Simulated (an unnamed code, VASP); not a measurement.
Two plane-wave programs on Bi

```xyz
2
Lattice="2.2389 1.2926 3.9540 -2.2389 1.2926 3.9540 0.0000 -2.5853 3.9540" Properties=species:S:1:pos:R:3 pbc="T T T"
Bi    0.0000    0.0000    2.7744
Bi    0.0000    0.0000    9.0876
```

Change from the starting cell: strain -0.015 along x and y, +0.000 along z, atoms carried along.

Alike in both runs: task single point; functional PBEsol; k mesh 12 × 12 × 12; occupations gaussian, width 0.15 eV; no spin polarisation.

|  | VASP | unnamed code |
| --- | --- | --- |
| version | VASP 6.6.1 | unnamed code |
| potentials or method | VASP PAW PBE potentials, release 64 (Bi_d) | scalar-relativistic, plane waves, PAW |
| plane-wave cutoff (eV) | 520 | 420 |
| valence electrons in the cell | 30 | 30 |

VASP gave:

```
gap on the k mesh at the Fermi level (eV)                     : none
pressure (GPa)                                                : 0.9
traceless stress, the component that is largest in VASP (GPa) : -0.36
rms of the force components (eV/Å)                            : 0.147
```

Question: Which values does the unnamed code return?

Answer: gap on the k mesh at the Fermi level (eV): none; pressure (GPa): 1.0; traceless stress, the component that is largest in VASP (GPa): -0.36; rms of the force components (eV/Å): 0.142.

VASP's potentials were made for PBE, not for PBEsol. Atom by atom the forces differ by 0.004 eV/Å (rms over components). A gap of «none» marks a metal or a gap that the smearing closes.

Spin-orbit coupling is off throughout.

Run times:

|  | VASP | unnamed code |
| --- | --- | --- |
| wall time | not given | 13 s |
| run on | 1 core | 1 thread |
| processor | Intel Xeon Platinum 8259CL (Skylake/Cascade Lake) | Arm Neoverse V1 |
| launch command | `mpirun -np 1 vasp_std > vasp.out` | `dft run input.yaml --threads 1 --pin off --max-ram 2560MiB --backend cpu --events-out ev --progress --plain --runs-dir out` |

Each run was timed once on a shared host, so it is rough. A time includes anything else that the run computed. The unnamed code was a development build.
